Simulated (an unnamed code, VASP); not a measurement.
**SnO in VASP and in the unnamed code**

Contents of POSCAR:

```
SnO
1.0
    3.0195045000      0.0000000000      0.0000000000
    0.0000000000      5.6741040000      0.0000000000
    0.0000000000      0.0000000000      4.2219700000
Sn O
2 2
Direct
    0.0000000000      0.2319090000      0.5131440000
    0.5000000000      0.7680910000      0.0131440000
    0.0000000000      0.8912500000      0.7368570000
    0.5000000000      0.1087500000      0.2368570000
```

File INCAR.step1:

```
ALGO = Normal
EDIFF = 1E-4
ENCUT = 520
GGA = PE
ISMEAR = 0
LASPH = True
LCHARG = False
LREAL = False
LWAVE = True
NBANDS = 28
NELM = 100
PREC = Accurate
SIGMA = 0.05
```

Contents of INCAR.step2:

```
ALGO = Normal
EDIFF = 1E-6
ENCUT = 520
ISIF = 2
ISMEAR = 0
ISTART = 1
LASPH = True
LCHARG = True
LELF = True
LMIXTAU = True
LREAL = False
LVHAR = True
LWAVE = False
METAGGA = R2SCAN
NBANDS = 28
NELM = 100
PREC = Accurate
SIGMA = 0.05
```

File KPOINTS:

```
k-points
0
Gamma
  8 6 6
```

Input for the unnamed code:

```yaml
crystal:
  lattice:
    - [3.0195045, 0.0, 0.0]
    - [0.0, 5.674104, 0.0]
    - [0.0, 0.0, 4.22197]
  atoms:
    - { symbol: Sn, position: [0.0, 0.231909, 0.513144] }
    - { symbol: Sn, position: [0.5, 0.768091, 0.013144] }
    - { symbol: O, position: [0.0, 0.89125, 0.736857] }
    - { symbol: O, position: [0.5, 0.10875, 0.236857] }
basis:
  ecutwfc: 500
kpoints:
  mp_grid: { grid: [8, 6, 6] }
hamiltonian:
  xc: r2scan
scf:
  occupations: { method: gaussian, width: 0.05 }
output:
  forces: true
  stress: true
  eigenvalues: true
```

Change from the starting cell: strain -0.1000 x Voigt [1, 0, 0, 0, 0, 0], atoms carried along.

Alike in both runs: task single point; functional r2SCAN; k mesh 8 × 6 × 6; occupations gaussian, width 0.05 eV; no spin polarisation.

|  | VASP | unnamed code |
| --- | --- | --- |
| version | VASP 6.6.1 | unnamed code |
| potentials or method | VASP PAW PBE potentials, release 64 (Sn_d, O) | scalar-relativistic, plane waves, PAW |
| plane-wave cutoff (eV) | 520 | 500 |
| valence electrons in the cell | 40 | 40 |

```tsv
	VASP	unnamed code	unnamed code less VASP
gap on the k mesh at the Fermi level (eV)	1.75	1.76	+0.017
least direct gap on the mesh (eV)	2.09	2.11	+0.015
pressure (GPa)	10.0	9.4	-0.62
traceless stress, the component that is largest in VASP (GPa)	9.91	9.72	-0.188
rms of the force components (eV/Å)	0.688	0.622	-0.0663
```

VASP's potentials were made for PBE, not for r2SCAN. Atom by atom the forces differ by 0.073 eV/Å (rms over components).

Time and hardware:

|  | VASP | unnamed code |
| --- | --- | --- |
| wall time | not given | 46 s |
| run on | 1 core | 1 thread |
| processor | Intel Xeon 6975P-C (Granite Rapids) | Intel Xeon at 2.5 GHz (Skylake/Cascade Lake) |
| launch command | `mpirun -np 1 vasp_std > vasp.out` | `dft run input.yaml --threads 1 --pin off --max-ram 2560MiB --backend cpu --events-out ev --progress --plain --runs-dir out` |

Each run was timed once on a host shared with other jobs, which can slow it. A time includes anything else that the run computed. The unnamed code was a development build. These times show the scale of the cost.
